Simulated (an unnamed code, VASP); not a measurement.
## Two plane-wave programs on AlRu

File INCAR:

```
  PREC = Accurate
  ENCUT = 500
  EDIFF = 1E-6
  ISMEAR = 0
  SIGMA = 0.026000000000000002
  LREAL = F
  LASPH = T
  NELM = 120
  ALGO = Normal
  ISIF = 2
  LWAVE = F
  LCHARG = F
  GGA = PE
  NBANDS = 16
  GGA_COMPAT = F
```

Contents of KPOINTS:

```
regular mesh
0
Gamma
  9 9 9
```

Contents of POSCAR:

```
AlRu
1.0
    2.9916000000      0.0000000000      0.0000000000
    0.0000000000      2.9916000000      0.0000000000
    0.0000000000      0.0000000000      2.9916000000
Ru Al
1 1
Direct
    0.5000000000      0.5000000000      0.5000000000
    0.0000000000      0.0000000000      0.0000000000
```

Contents of input.yaml:

```yaml
crystal:
  lattice:
    - [2.9916, 0.0, 0.0]
    - [0.0, 2.9916, 0.0]
    - [0.0, 0.0, 2.9916]
  atoms:
    - { symbol: Ru, position: [0.5, 0.5, 0.5] }
    - { symbol: Al, position: [0.0, 0.0, 0.0] }
hamiltonian:
  xc: pbe
  pseudopotentials: { kind: paw }
kpoints:
  mp_grid: { grid: [9, 9, 9] }
scf:
  occupations: { method: gaussian, width: 0.026 }
output:
  forces: true
  stress: true
  eigenvalues: true
  write_density: true
  write_potential: true
  elf: true
  volumetric_format: npy
```

Alike in both runs: task single point; functional PBE; k mesh 9 × 9 × 9; occupations gaussian, width 0.026 eV; no spin polarisation.

```csv
,VASP,unnamed code
version,VASP 6.6.1,unnamed code
potentials or method,"VASP PAW PBE potentials, release 64 (Ru_pv, Al)",unnamed-code PAW
plane-wave cutoff (eV),500,420
valence electrons in the cell,17,19
```

```tsv
	VASP	unnamed code	unnamed code less VASP
gap on the k mesh at the Fermi level (eV)	none	none	-
pressure (GPa)	2.5	2.5	-0.01
```

A gap of «none» marks a metal or a gap that the smearing closes. With one functional, cell and mesh, what is left measures potentials, basis and numerics. VASP's potentials hold 17 valence electrons a cell and the unnamed code's 19, so a difference there can come from the potentials and not from the codes.

How long it took:

|  | VASP | unnamed code |
| --- | --- | --- |
| wall time | not given | 1.6 s |
| run on | 1 core | 2 threads |
| processor | Intel Xeon 8259CL | Intel Xeon at 2.5 GHz (Skylake/Cascade Lake) |
| launch command | `mpirun -np 1 vasp_std > vasp.out` | `dft run input.yaml --threads 2 --pin off --max-ram 5632MiB --backend cpu --events-out ev --progress --plain --runs-dir out` |

Each time is that of a single run on a shared host, so it is rough. A time includes anything else that the run computed. The unnamed code was a development build. These times show the scale of the cost.
